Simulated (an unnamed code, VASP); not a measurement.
**KSi2Sb3 in VASP and in the unnamed code**

The input INCAR:

```
SYSTEM = KSi2Sb3
PREC = Accurate
ENCUT = 600
EDIFF = 1E-6
ISMEAR = 0
SIGMA = 0.1
LREAL = .FALSE.
LASPH = .TRUE.
NELM = 60
ALGO = Normal
ISIF = 3
LWAVE = .FALSE.
LCHARG = .FALSE.
GGA = PE
IBRION = 2
NSW = 90
EDIFFG = -0.04
```

Contents of KPOINTS:

```
Automatic mesh
0
G
  3 3 2
  0 0 0
```

POSCAR

```
KSi2Sb3
1.0
    6.3525724500      0.0000000000      0.0000000000
   -3.1762862300      5.5014891300      0.0000000000
    0.0000000000      0.0000000000     10.0978265800
K Si Sb
1 2 3
Direct
    0.0000000000      0.0000000000      0.0000000000
    0.3333333300      0.6666666700      0.5000000000
    0.6666666700      0.3333333300      0.5000000000
    0.0000000000      0.0000000000      0.5000000000
    0.3333333300      0.6666666700      0.0000000000
    0.6666666700      0.3333333300      0.0000000000
```

Input for the unnamed code:

```yaml
crystal:
  lattice:
    - [6.35257245, 0.0, 0.0]
    - [-3.17628623, 5.50148913, 0.0]
    - [0.0, 0.0, 10.09782658]
  atoms:
    - { symbol: K, position: [0.0, 0.0, 0.0] }
    - { symbol: Si, position: [0.33333333, 0.66666667, 0.5] }
    - { symbol: Si, position: [0.66666667, 0.33333333, 0.5] }
    - { symbol: Sb, position: [0.0, 0.0, 0.5] }
    - { symbol: Sb, position: [0.33333333, 0.66666667, 0.0] }
    - { symbol: Sb, position: [0.66666667, 0.33333333, 0.0] }
basis:
  ecutwfc: 420
kpoints:
  mp_grid: { grid: [3, 3, 2] }
hamiltonian:
  xc: pbe
scf:
  occupations: { method: gaussian, width: 0.1 }
  lower_state_search: "off"
output:
  forces: true
  stress: true
  eigenvalues: true
relax:
  adjacent_minimum: "off"
  f_tol: 0.04
  max_steps: 70
  cell: { stress_tol: 0.4 }
```

Alike in both runs: task relaxation of cell and atoms; functional PBE; k mesh 3 × 3 × 2; occupations gaussian, width 0.1 eV; no spin polarisation.

|  | VASP | unnamed code |
| --- | --- | --- |
| version | VASP 6.6.1 | unnamed code |
| potentials or method | VASP PAW PBE potentials, release 64 (K_sv, Si, Sb), cutoff 600 eV | scalar-relativistic, plane waves, PAW |
| valence electrons in the cell | 32 | 62 |

|  | VASP | unnamed code | unnamed code less VASP |
| --- | --- | --- | --- |
| gap on the k mesh at the Fermi level, each at its own relaxed structure (eV) | none | none | - |
| relaxed volume (Å³/atom) | 27.82 | 27.92 | +0.096 |
| relaxed cell length with the largest relative difference (Å) | 6.432 | 6.449 | +0.0165 |

A gap of «none» marks a metal or a gap that the smearing closes. VASP's potentials hold 32 valence electrons a cell and the unnamed code's 62, so a difference there can come from the potentials and not from the codes.

The k mesh is coarse, so the values compare programs but aren't converged. Neither program's run includes spin-orbit coupling. Noted on VASP's run: the volume moved by over 15 %.

How long it took:

|  | VASP | unnamed code |
| --- | --- | --- |
| wall time | not given | 109 s |
| run on | 1 core | 1 thread |
| processor | Intel Xeon 8259CL | Intel Xeon at 2.7 GHz |
| launch command | `mpirun -np 1 vasp_std > vasp.out` | `dft run input.yaml --threads 1 --pin off --max-ram 2560MiB --backend cpu --events-out ev --progress --plain --runs-dir out` |

Each time is that of a single run on a shared host, so it is rough. The unnamed code's time covers its whole relaxation, of 13 steps. The unnamed code was a development build. These times show the scale of the cost.
